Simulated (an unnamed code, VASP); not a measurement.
**One calculation of TaN, two programs**

Contents of POSCAR:

```
TaN
1.0
    2.9217699809      0.0000000000      0.0000000000
   -1.4608849905      2.5303270275      0.0000000000
    0.0000000000      0.0000000000      5.9165150000
Ta N
2 2
Direct
    0.0000000000      0.0000000000      0.5000000000
    0.0000000000      0.0000000000      0.0000000000
    0.3333333333      0.6666666667      0.2500000000
    0.6666666667      0.3333333333      0.7500000000
```

The input INCAR.step1:

```
PREC = Accurate ; ENCUT = 520
EDIFF = 1E-5 ; ISMEAR = -1
SIGMA = 0.05 ; LREAL = False
LASPH = True ; NELM = 80
ALGO = Normal ; ISIF = 2
LWAVE = True ; LCHARG = False
NBANDS = 24 ; GGA = PE
```

INCAR.step2

```
PREC = Accurate ; ENCUT = 520
EDIFF = 1E-7 ; ISMEAR = -1
SIGMA = 0.05 ; LREAL = False
LASPH = True ; NELM = 80
ALGO = Normal ; ISIF = 2
LWAVE = False ; LCHARG = False
METAGGA = R2SCAN ; LHFCALC = True
AEXX = 0.25 ; LMIXTAU = True
PRECFOCK = Normal ; NBANDS = 24
ISTART = 1
```

The input KPOINTS:

```
regular mesh
0
Gamma
  5 5 3
```

File input:

```
crystal:
  lattice:
    - [2.9217699809, 0.0, 0.0]
    - [-1.4608849905, 2.5303270275, 0.0]
    - [0.0, 0.0, 5.916515]
  atoms:
    - { symbol: Ta, position: [0.0, 0.0, 0.5] }
    - { symbol: Ta, position: [0.0, 0.0, 0.0] }
    - { symbol: "N", position: [0.3333333333, 0.6666666667, 0.25] }
    - { symbol: "N", position: [0.6666666667, 0.3333333333, 0.75] }
hamiltonian:
  xc: r2scan0
  pseudopotentials: { kind: paw }
kpoints:
  mp_grid: { grid: [5, 5, 3] }
scf:
  occupations: { method: fermi_dirac, width: 0.05 }
output:
  forces: true
  stress: true
  eigenvalues: true
  write_density: true
  write_potential: true
  elf: true
  volumetric_format: npy
```

Alike in both runs: task single point; functional r2SCAN0; k mesh 5 × 5 × 3; occupations fermi-dirac, width 0.05 eV; no spin polarisation.

|  | VASP | unnamed code |
| --- | --- | --- |
| version | VASP 6.6.1 | unnamed code |
| potentials or method | VASP PAW PBE potentials, release 64 (Ta_pv, N) | unnamed-code PAW |
| plane-wave cutoff (eV) | 520 | 500 |
| valence electrons in the cell | 32 | 36 |

|  | VASP | unnamed code | unnamed code less VASP |
| --- | --- | --- | --- |
| gap on the k mesh at the Fermi level (eV) | none | none | - |
| pressure (GPa) | -11.6 | -11.7 | -0.11 |
| traceless stress, the component that is largest in VASP (GPa) | -3.85 | -3.84 | +0.012 |

VASP's potentials were made for PBE, not for r2SCAN0. A gap of «none» marks a metal or a gap that the smearing closes. VASP's potentials hold 32 valence electrons a cell and the unnamed code's 36, so a difference there can come from the potentials and not from the codes.

The k mesh is coarse, so the values compare programs but aren't converged. Spin-orbit coupling is off throughout.

Time and hardware:

|  | VASP | unnamed code |
| --- | --- | --- |
| wall time | not given | 17 s |
| run on | 1 core | 2 threads |
| processor | AMD EPYC 9R45 (Zen 5) | AMD EPYC 7R13 (Zen 3) |
| GPUs | none | 1 NVIDIA H100 GPU |
| launch command | `mpirun -np 1 vasp_std > vasp.out` | not recorded |

Each run was timed once on a host shared with other jobs, which can slow it. A time includes anything else that the run computed. The unnamed code was a development build.
